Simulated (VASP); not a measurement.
Write the native input for VASP 6.6.1 that does the following.

* Task: relaxation of the atoms
* Functional: PBE
* Dispersion: D3(BJ)
* Potentials or basis: VASP PAW PBE potentials, release 64 (Si, Te)
* Cutoff: 450 eV
* k mesh: 15 × 15 × 1
* Occupations: gaussian, width 0.1 eV
* Spin: no spin polarisation
* Dipole correction: yes
* Further INCAR settings: ALGO = Normal; EDIFF = 1e-07; NELMDL = -8; IBRION = 2; EDIFFG = -0.01; NSW = 60

The structure of SiTe2 lies in POSCAR:

```
SiTe2
1.0
    3.3764534778      0.0000000000      0.0000000000
   -1.6882267389      2.9240944864      0.0000000000
    0.0000000000      0.0000000000     32.0000000000
Si Te
1 2
Direct
    0.0000000000      0.0000000000      0.5000000000
    0.3333333333      0.6666666667      0.5597491178
    0.3333333333      0.6666666667      0.4402508822
```

This cell differs from its parent crystal: biaxial strain -0.040.

The input as run:

INCAR

```
PREC     = Accurate       # precision mode
ENCUT    = 450            # plane-wave cutoff, eV
EDIFF    = 1E-7           # SCF threshold, eV
ISMEAR   = 0              # smearing method
SIGMA    = 0.1            # smearing width, eV
LREAL    = F              # projectors in reciprocal space
LASPH    = T              # aspherical terms in the spheres
NELM     = 120            # most SCF steps
ALGO     = Normal         # electronic algorithm
ISIF     = 2              # what is computed and relaxed
LWAVE    = F              # write WAVECAR
LCHARG   = F              # write CHGCAR
LDIPOL   = T            
IDIPOL   = 3            
DIPOL    = 0.5 0.5 0.500
GGA      = PE             # functional
IVDW     = 12             # dispersion correction
IBRION   = 2              # ionic algorithm
NSW      = 60             # ionic steps
EDIFFG   = -0.01          # ionic threshold
GGA_COMPAT= F            
NELMIN   = 4            
NELMDL   = -8
```

KPOINTS

```
Automatic mesh
0
Gamma
  15 15 1
```

Potentials or basis: VASP PAW PBE potentials, release 64 (Si, Te).

Command:

```console
$ cat potpaw_PBE.64/Si/POTCAR potpaw_PBE.64/Te/POTCAR > POTCAR
$ mpirun -np 1 vasp_std > vasp.out
```

Results of the run:

```yaml
Energy_gained_by_relaxing: 2.0 meV/atom
Ionic_steps: 4
Band_gap_on_the_k_mesh: zero (bands 8 and 9 overlap by 3.50 eV)
Dispersion_energy_per_atom: -0.359 eV
```

Caveat: the cell differs from its parent crystal (biaxial strain -0.040); spin-orbit coupling is left out, which moves the levels of the heavy elements.

Run time: 9.7 min on 1 thread of Intel Xeon 8259CL (shared host), peak memory 0.39 GiB.
